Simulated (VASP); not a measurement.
## InGaN: relaxation of cell and atoms with PBE

InGaN:

```
In Ga N
1.0
     4.57453    0.00000    0.00000
    -2.28727    3.96166    0.00000
     0.00000    0.00000    3.04371
In Ga N
1 1 1
Direct
  0.33333 0.66667 0.50000
  0.00000 0.00000 0.50000
  0.66667 0.33333 0.00000
```

The cell was generated, and may not be a known phase.

```
Program                : VASP 6.6.1
Task                   : relaxation of cell and atoms
Functional             : PBE
Potentials or basis    : VASP PAW PBE potentials, release 64 (In_d, Ga_d, N)
Cutoff                 : 600 eV
k mesh                 : 6 × 6 × 6
Occupations            : gaussian, width 0.1 eV
Spin                   : collinear spin, ferromagnetic start
Starting moments       : [0.0, 0.0, 1.27] μB
Dipole correction      : no
Further INCAR settings : ALGO = Normal; EDIFF = 1e-06; IBRION = 2; EDIFFG = -0.04; NSW = 90; ISIF = 3
```

```json
{
 "Relaxed volume": "18.75 Å³/atom",
 "Relaxed cell": "a = 4.584 Å, b = 4.584 Å, c = 3.091 Å, α = 90.00°, β = 90.00°, γ = 120.00°",
 "Space group after relaxing (to 0.1 Å)": "P-6m2 (No. 187)",
 "Energy gained by relaxing": "1.5 meV/atom",
 "Ionic steps": "5",
 "Pressure after relaxing": "-0.1 GPa",
 "Band gap on the k mesh": "zero (filled and empty bands overlap)",
 "Net moment": "1.03 μB per cell",
 "Site moments": "In -0.02; Ga -0.04; N +0.84 μB",
 "Valence electrons inside the program's atomic spheres": "In 11.38; Ga 11.53; N 3.34"
}
```

Stress tensor (GPa, compression positive):
```
-0.13  0.00  0.00
 0.00 -0.13  0.00
 0.00  0.00  0.04
```

The path:
| step | energy change (eV) | largest force (eV/Å) | pressure (GPa) | volume (Å³) |
| --- | --- | --- | --- | --- |
| 1 | 0.0000 | 0.0000 | 0.83 | 55.16 |
| 2 | -0.0035 | 0.0000 | 0.17 | 55.93 |
| 3 | -0.0040 | 0.0000 | -0.22 | 56.38 |
| 4 | -0.0040 | 0.0000 | -0.19 | 56.32 |
| 5 | -0.0045 | 0.0000 | -0.07 | 56.25 |

Final structure:
```
In Ga N
1.0
     4.58397    0.00000    0.00000
    -2.29199    3.96984    0.00000
     0.00000    0.00000    3.09121
In Ga N
1 1 1
Direct
  0.33333 0.66667 0.50000
  0.00000 0.00000 0.50000
  0.66667 0.33333 0.00000
```

Levels at points of the mesh, in eV from the Fermi level:
Spin up:
```tsv
k point	band 12	band 13	band 14	band 15	band 16	band 17	band 18	band 19	band 20
(0.00, 0.00, 0.00)	-7.98	-2.43	-2.43	-0.97	-0.64	-0.15	-0.15	6.74	6.99
(0.50, 0.00, 0.00)	-8.05	-5.34	-3.67	-0.84	-0.32	1.65	3.00	7.37	8.13
(0.00, 0.00, 0.50)	-6.87	-2.29	-1.60	-1.60	-1.52	2.13	2.13	3.13	3.23
(0.50, 0.00, 0.50)	-4.96	-4.34	-3.58	-1.71	-1.10	0.19	0.65	1.51	6.24
```
Spin down:
```
           k point  band 11  band 12  band 13  band 14  band 15  band 16  band 17  band 18  band 19  band 20
(0.00, 0.00, 0.00)   -12.47    -7.63    -1.39    -1.39    -0.72    -0.29    -0.29     1.18     6.88     7.40
(0.50, 0.00, 0.00)   -11.83    -8.07    -5.33    -3.18     0.99     1.45     2.42     3.05     7.28     8.04
(0.00, 0.00, 0.50)   -11.28    -6.77    -2.27    -0.31    -0.31     0.23     2.00     2.00     3.02     3.24
(0.50, 0.00, 0.50)   -11.03    -4.98    -3.89    -3.18    -0.47    -0.02     0.09     0.52     2.45     6.61
```

Wall time 2.5 min on 1 thread of AMD EPYC 9R45 (Zen 5), with other jobs on the host, peak memory 0.24 GiB.

Caveat: spin-orbit coupling is left out, which moves the levels of the heavy elements.
